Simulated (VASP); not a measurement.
# MgSi4N2 (P-3m1) in VASP: single point with PBE

Aim: the single point of MgSi4N2 with PBE.

Program: VASP 6.6.1. These are calculated values, not measurements. Logs are shortened: lines on timing, memory, paths and dates and some standing lists are left out, and cuts for length are marked.

## 1. The cell of the first run

It takes space group P-3m1 (No. 164, trigonal). The conventional cell has a = 2.823 Å, b = 2.823 Å, c = 12.670 Å, α = 90.00°, β = 90.00°, γ = 120.00°. Mg (site symmetry -3m) has 6 Mg at 2.82 Å and 6 Si at 2.95 Å within 3.7 Å. Si (site symmetry 3m) has 1 N at 1.92 Å within 2.5 Å. Within 2.5 Å of Si (site symmetry 3m) lie 3 N at 1.87 Å. N (site symmetry 3m) has 4 Si at 1.87 to 1.92 Å within 2.5 Å.

The cell was generated, and may not be a known phase.

## 2. Single point, PBE

Contents of INCAR:

```
SYSTEM = MgSi4N2
PREC = Accurate
ENCUT = 600
EDIFF = 1E-6
ISMEAR = 0
SIGMA = 0.1
LREAL = .False.
LASPH = .True.
NELM = 120
ALGO = Normal
ISIF = 2
LWAVE = .False.
LCHARG = .False.
GGA = PE
NBANDS = 23
GGA_COMPAT = .False.
```

Contents of KPOINTS:

```
regular mesh
0
Gamma
  6 6 2
  0 0 0
```

Contents of POSCAR:

```
MgSi4N2
1.0
    2.8234987792      0.0000000000      0.0000000000
   -1.4117493896      2.4452216703      0.0000000000
    0.0000000000      0.0000000000     12.6697720739
Mg Si N
1 4 2
Direct
    0.0000000000      0.0000000000      0.0000000000
    0.6666666667      0.3333333333      0.8059588922
    0.3333333333      0.6666666667      0.1940411078
    0.6666666667      0.3333333333      0.4171861723
    0.3333333333      0.6666666667      0.5828138277
    0.6666666667      0.3333333333      0.6544287148
    0.3333333333      0.6666666667      0.3455712852
```

Potentials or basis: VASP PAW PBE potentials, release 64 (Mg, Si, N).

On the command line:

```
cat potpaw_PBE.64/Mg/POTCAR potpaw_PBE.64/Si/POTCAR potpaw_PBE.64/N/POTCAR > POTCAR
mpirun -np 1 vasp_std > vasp.out
```

OUTCAR:

```text
SYSTEM = MgSi4N2
   PREC = Accurate
   ENCUT = 600
   EDIFF = 1E-6
   ISMEAR = 0
   LREAL = .False.
   LASPH = .True.
   NELM = 120
   ISIF = 2
   GGA = PE

 ion  position               nearest neighbor table
   1  0.000  0.000  0.000-   2 2.95   3 2.95   3 2.95   2 2.95   2 2.95   3 2.95
   2  0.667  0.333  0.806-   6 1.92   1 2.95   1 2.95   1 2.95
   3  0.333  0.667  0.194-   7 1.92   1 2.95   1 2.95   1 2.95
   4  0.667  0.333  0.417-   7 1.87   7 1.87   7 1.87   5 2.66   5 2.66   5 2.66
   5  0.333  0.667  0.583-   6 1.87   6 1.87   6 1.87   4 2.66   4 2.66   4 2.66
   6  0.667  0.333  0.654-   5 1.87   5 1.87   5 1.87   2 1.92
   7  0.333  0.667  0.346-   4 1.87   4 1.87   4 1.87   3 1.92

  LATTYP: Found a hexagonal cell.
 ALAT       =     2.8234987792
 C/A-ratio  =     4.4872596253

  Lattice vectors:

 A1 = (   2.8234987792,   0.0000000000,   0.0000000000)
 A2 = (  -1.4117493896,   2.4452216703,   0.0000000000)
 A3 = (   0.0000000000,   0.0000000000,  12.6697720739)

Analysis of symmetry for initial positions (statically):
=====================================================================
 Subroutine PRICEL returns:
 Original cell was already a primitive cell.

 Routine SETGRP: Setting up the symmetry group for a
 hexagonal supercell.

 Subroutine GETGRP returns: Found 12 space group operations
 (whereof 12 operations were pure point group operations)
 out of a pool of 24 trial point group operations.

The static configuration has the point symmetry D_3d.

Analysis of symmetry for dynamics (positions and initial velocities):
=====================================================================
 Subroutine PRICEL returns:
 Original cell was already a primitive cell.

 Routine SETGRP: Setting up the symmetry group for a
 hexagonal supercell.

 Subroutine GETGRP returns: Found 12 space group operations
 (whereof 12 operations were pure point group operations)
 out of a pool of 24 trial point group operations.

The dynamic configuration has the point symmetry D_3d.

 Subroutine INISYM returns: Found 12 space group operations
 (whereof 12 operations are pure point group operations),
 and found     1 'primitive' translations

----------------------------------------------------------------------------------------

                                     Primitive cell

  volume of cell :      87.4731

  direct lattice vectors                    reciprocal lattice vectors
     2.823498779  0.000000000  0.000000000     0.354170509  0.204480439  0.000000000
    -1.411749390  2.445221670  0.000000000     0.000000000  0.408960878  0.000000000
     0.000000000  0.000000000 12.669772074     0.000000000  0.000000000  0.078928018

  length of vectors
     2.823498779  2.823498779 12.669772074     0.408960878  0.408960878  0.078928018

  position of ions in fractional coordinates (direct lattice)
     0.000000000  0.000000000  0.000000000
     0.666666667  0.333333333  0.805958892
     0.333333333  0.666666667  0.194041108
     0.666666667  0.333333333  0.417186172
     0.333333333  0.666666667  0.582813828
     0.666666667  0.333333333  0.654428715
     0.333333333  0.666666667  0.345571285

  ion indices of the primitive-cell ions
   primitive index   ion index
                 1           1
                 2           2
                 3           3
                 4           4
                 5           5
                 6           6
                 7           7

----------------------------------------------------------------------------------------

 KPOINTS: regular mesh

Automatic generation of k-mesh.
 Grid dimensions read from file:
 generate k-points for:    6    6    2

 Generating k-lattice:

  Cartesian coordinates                     Fractional coordinates (reciprocal lattice)
     0.059028418  0.034080073  0.000000000     0.166666667 -0.000000000  0.000000000
     0.000000000  0.068160146  0.000000000     0.000000000  0.166666667  0.000000000
     0.000000000  0.000000000  0.039464009     0.000000000  0.000000000  0.500000000

  Length of vectors
     0.068160146  0.068160146  0.039464009

  Shift w.r.t. Gamma in fractional coordinates (k-lattice)
     0.000000000  0.000000000  0.000000000

 Subroutine IBZKPT returns following result:
 ===========================================

 Found     14 irreducible k-points:

 Following reciprocal coordinates:
            Coordinates               Weight
  0.000000  0.000000  0.000000      1.000000
  0.166667  0.000000  0.000000      6.000000
  0.333333  0.000000  0.000000      6.000000
  0.500000  0.000000  0.000000      3.000000
  0.166667  0.166667  0.000000      6.000000
  0.333333  0.166667  0.000000     12.000000
  0.333333  0.333333  0.000000      2.000000
  0.000000  0.000000  0.500000      1.000000
  0.166667  0.000000  0.500000      6.000000
  0.333333  0.000000  0.500000      6.000000
  0.500000  0.000000  0.500000      3.000000
  0.166667  0.166667  0.500000      6.000000
  0.333333  0.166667  0.500000     12.000000
  0.333333  0.333333  0.500000      2.000000
   k-points           NKPTS =     14   k-points in BZ     NKDIM =     14   number of bands    NBANDS=     23
   number of dos      NEDOS =    301   number of ions     NIONS =      7
   total plane-waves  NPLWV =  62208
   dimension x,y,z NGX =    24 NGY =   24 NGZ =  108
   dimension x,y,z NGXF=    48 NGYF=   48 NGZF=  216
   ions per type =               1   4   2
   NGX,Y,Z   is equivalent  to a cutoff of  14.13, 14.13, 14.17 a.u.
   NGXF,Y,Z  is equivalent  to a cutoff of  28.26, 28.26, 28.34 a.u.
 SYSTEM =  MgSi4N2
   PREC   = accura    normal or accurate (medium, high low for compatibility)
   ISTART =      0    job   : 0-new  1-cont  2-samecut
   ICHARG =      2    charge: 1-file 2-atom 10-const
   ISPIN  =      1    spin polarized calculation?
   LNONCOLLINEAR =      F non collinear calculations
   LSORBIT =      F    spin-orbit coupling
   LASPH  =      T    aspherical Exc in radial PAW
   ENCUT  =  600.0 eV  44.10 Ry    6.64 a.u.   5.64  5.64 25.30*2*pi/ulx,y,z
   NELM   =    120;   NELMIN=  2; NELMDL= -5     # of ELM steps
   EDIFF  = 0.1E-05   stopping-criterion for ELM
   LREAL  =      F    real-space projection
   EDIFFG = 0.1E-04   stopping-criterion for IOM
   NSW    =      0    number of steps for IOM
   IBRION =     -1    ionic relax: 0-MD 1-quasi-New 2-CG
   NFREE  =      0    steps in history (QN), initial steepest desc. (CG)
   ISIF   =      2    stress and relaxation
   ISYM   =      2    0-nonsym 1-usesym 2-fastsym
   POTIM  = 0.5000    time-step for ionic-motion
   TEBEG  =    0.0;   TEEND  =   0.0 temperature during run
   PSTRESS=    0.0 pullay stress
   NELECT =      28.0000    total number of electrons
   NUPDOWN=      -1.0000    fix difference up-down
   EMIN   =  10.00;   EMAX   =-10.00  energy-range for DOS
   EFERMI =   0.00;   METHOD = LEGACY
   ISMEAR =     0;   SIGMA  =   0.10  broadening in eV -4-tet -1-fermi 0-gaus
   EFERMI_NEDOS =   21; number of points for ismear=-14 and -15
   IALGO  =     38    algorithm
   IMIX   =      4    mixing-type and parameters
     AMIX     =   0.40;   BMIX     =  1.00
     AMIX_MAG =   1.60;   BMIX_MAG =  1.00
  volume/ion in A,a.u.               =      12.50        84.33
  Fermi-wavevector in a.u.,A,eV,Ry     =   1.119874  2.116256 17.063319  1.254119
  Thomas-Fermi vector in A             =   2.256517
   LORBIT       =      0    0 simple, 1 ext, 2 COOP (PROOUT), +10 PAW based schemes
   GGA     = PE    functional components
   LHFCALC =     F    Hartree Fock is set to
   AEXX    =    0.0000 exact exchange contribution
   IVDW    =     0    specifies the selected vdW correction
   LEPSILON=     F    determine dielectric tensor
   LRPA    =     F    only Hartree local field effects (RPA)
 non-spin polarized calculation
 Gauss-broadening in eV      SIGMA  =   0.10
  energy-cutoff  :      600.00
  volume of cell :       87.47
 maximum number of plane-waves:      2948
 NGX is ok and might be reduce to    24
   NGX = 11   NGY = 11   NGZ = 51

 number of electron      27.9999999 magnetization

 Free energy of the ion-electron system (eV)
  ---------------------------------------------------
  ext. energy  EPLUGINS =         0.00000000
  ---------------------------------------------------
  free energy    TOTEN  =       -40.37890939 eV

  energy without entropy =      -40.36752599  energy(sigma->0) =      -40.37321769

 E-fermi :   8.9892     XC(G=0): -10.9763

 val. band max:        8.9585780395   @ k =   0.3333   0.0000   0.5000
 cond. band min:       9.0651405852   @ k =   0.3333   0.0000   0.0000
 fundamental gap:      0.1065625456
 Fermi energy:         8.9892364959

 k-point     1 :       0.0000    0.0000    0.0000
  band No.  band energies     occupation
      1     -10.8757      2.00000
      2     -10.4993      2.00000
      3      -3.9618      2.00000
      4      -2.8191      2.00000
      5      -1.3129      2.00000
      6       1.2667      2.00000
[... 15 lines left out ...]
     22      17.7576      0.00000
     23      17.7881      0.00000

 k-point     2 :       0.1667    0.0000    0.0000
  band No.  band energies     occupation
      1     -10.3986      2.00000
      2     -10.0505      2.00000
      3      -3.3767      2.00000
      4      -2.2170      2.00000
      5      -0.7509      2.00000
      6       1.6559      2.00000
[... 15 lines left out ...]
     22      15.9933      0.00000
     23      16.1572      0.00000

 k-point     3 :       0.3333    0.0000    0.0000
  band No.  band energies     occupation
      1      -9.1564      2.00000
      2      -8.9049      2.00000
      3      -1.8325      2.00000
      4      -0.5755      2.00000
      5      -0.2384      2.00000
      6      -0.0226      2.00000
[... 15 lines left out ...]
     22      14.6227      0.00000
     23      14.7744      0.00000
[... 235 lines left out ...]
 k-point    13 :       0.3333    0.1667    0.5000
  band No.  band energies     occupation
      1      -8.2953      2.00000
      2      -8.1512      2.00000
      3      -1.3221      2.00000
      4      -0.9672      2.00000
      5       0.0861      2.00000
      6       0.6456      2.00000
[... 15 lines left out ...]
     22      14.4788      0.00000
     23      15.1067      0.00000

 k-point    14 :       0.3333    0.3333    0.5000
  band No.  band energies     occupation
      1      -7.7595      2.00000
      2      -7.7595      2.00000
      3      -0.6710      2.00000
      4      -0.6710      2.00000
      5       0.0732      2.00000
      6       0.6107      2.00000
[... 15 lines left out ...]
     22      13.7558      0.00000
     23      14.0772      0.00000

------------------------ aborting loop because EDIFF is reached ----------------------------------------

  FORCE on cell =-STRESS in cart. coord.  units (eV):
  Direction    XX          YY          ZZ          XY          YZ          ZX
  --------------------------------------------------------------------------------------
  -------------------------------------------------------------------------------------
  Total        0.0517080      0.0517080     -0.0730930      0.0000000     -0.0000000      0.0000000
  in kB        0.9470947      0.9470947     -1.3387884      0.0000000     -0.0000000      0.0000000
  external PRESSURE =       0.1851336 kB  Pullay stress =       0.0000000 kB

 VOLUME and BASIS-vectors are now :
 -----------------------------------------------------------------------------
  energy-cutoff  :      600.00
  volume of cell :       87.47
      direct lattice vectors                 reciprocal lattice vectors
     2.823498779  0.000000000  0.000000000     0.354170509  0.204480439  0.000000000
    -1.411749390  2.445221670  0.000000000     0.000000000  0.408960878  0.000000000
     0.000000000  0.000000000 12.669772074     0.000000000  0.000000000  0.078928018

 POSITION                                       TOTAL-FORCE (eV/Angst)
 -----------------------------------------------------------------------------------
      0.00000      0.00000      0.00000         0.000000      0.000000      0.000000
      1.41175      0.81507     10.21132         0.000000      0.000000     -0.027198
     -0.00000      1.63015      2.45846        -0.000000     -0.000000      0.027198
      1.41175      0.81507      5.28565        -0.000000     -0.000000      0.013368
     -0.00000      1.63015      7.38412         0.000000      0.000000     -0.013368
      1.41175      0.81507      8.29146        -0.000000      0.000000      0.022614
     -0.00000      1.63015      4.37831         0.000000     -0.000000     -0.022614
 -----------------------------------------------------------------------------------
    total drift:                                0.000000     -0.000000      0.000000

  FREE ENERGIE OF THE ION-ELECTRON SYSTEM (eV)
  ---------------------------------------------------
  free  energy   TOTEN  =       -40.3789093900 eV

  energy  without entropy=      -40.3675259877  energy(sigma->0) =      -40.37321769
```

Run time: 21 s. Hardware: 1 thread of Intel Xeon 8481C, shared host; peak memory 0.24 GiB.

Results:

- Free energy: -40.3789 eV
- Pressure: 0.0 GPa
- Largest force: 0.027 eV/Å
- Band gap on the k mesh: zero (bands 14 and 15 overlap by 4.66 eV)

Forces in eV/Å, atoms in the order of the input:
```
Mg   0.000  0.000  0.000
Si   0.000  0.000 -0.027
Si   0.000  0.000  0.027
Si   0.000  0.000  0.013
Si   0.000  0.000 -0.013
N    0.000  0.000  0.023
N    0.000  0.000 -0.023
```

Stress tensor (GPa, compression positive):
```
 0.09  0.00  0.00
 0.00  0.09  0.00
 0.00  0.00 -0.13
```

Levels at points of the mesh, in eV from the Fermi level:
```csv
k point,band 10,band 11,band 12,band 13,band 14,band 15,band 16,band 17,band 18,band 19
"(0.00, 0.00, 0.00)",-3.60,-3.60,-3.02,-1.07,2.84,3.48,4.81,5.63,7.18,7.18
"(0.50, 0.00, 0.00)",-5.08,-4.75,-4.38,-2.78,-2.72,0.21,0.98,2.45,2.65,3.76
"(0.00, 0.00, 0.50)",-3.65,-3.60,-3.60,0.12,1.59,4.31,4.55,5.67,7.18,7.18
"(0.50, 0.00, 0.50)",-5.08,-4.46,-4.33,-3.07,-2.73,0.59,1.19,2.01,2.28,3.71
```

Caveat: the k points lie up to 0.43 Å⁻¹ apart, too coarse for converged energies and pressures of a metal.

The gap in the log of VASP goes by the Fermi energy; the results here count the filled bands.